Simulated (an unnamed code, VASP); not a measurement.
**Cu in VASP and in the unnamed code**

```
CELL_PARAMETERS angstrom
-1.44279 1.44279 1.37608
1.44279 -1.44279 1.37608
1.44279 1.44279 -1.37608
ATOMIC_POSITIONS crystal
Cu 0.00000 0.00000 0.00000
```

Alike in both runs: task single point; functional r2SCAN; k mesh 26 × 26 × 26; occupations gaussian, width 0.1 eV; no spin polarisation.

|  | VASP | unnamed code |
| --- | --- | --- |
| version | VASP 6.6.1 | unnamed code |
| potentials or method | VASP PAW PBE potentials, release 64 (Cu) | scalar-relativistic, plane waves, PAW |
| plane-wave cutoff (eV) | 520 | 500 |
| valence electrons in the cell | 11 | 19 |

|  | VASP | unnamed code | unnamed code less VASP |
| --- | --- | --- | --- |
| gap on the k mesh at the Fermi level (eV) | none | none | - |
| pressure (GPa) | 0.9 | 0.3 | -0.66 |
| traceless stress, the component that is largest in VASP (GPa) | -0.02 | 0.05 | +0.075 |

VASP's potentials were made for PBE, not for r2SCAN. A gap of «none» marks a metal or a gap that the smearing closes. The functional is the same, so the differences come from potentials, cutoffs and numerics. VASP's potentials hold 11 valence electrons a cell and the unnamed code's 19, so a difference there can come from the potentials and not from the codes.

Cost of the runs:

- unnamed code: 8.1 s of wall time on 1 thread of an AMD EPYC 9R45 (Zen 5), started by `dft run input.yaml --threads 1 --pin off --max-ram 2560MiB --backend cpu --events-out ev --progress --plain --runs-dir out`.

Each run was timed once on a host shared with other jobs, which can slow it. A time includes anything else that the run computed. The unnamed code was a development build. These times show the scale of the cost.
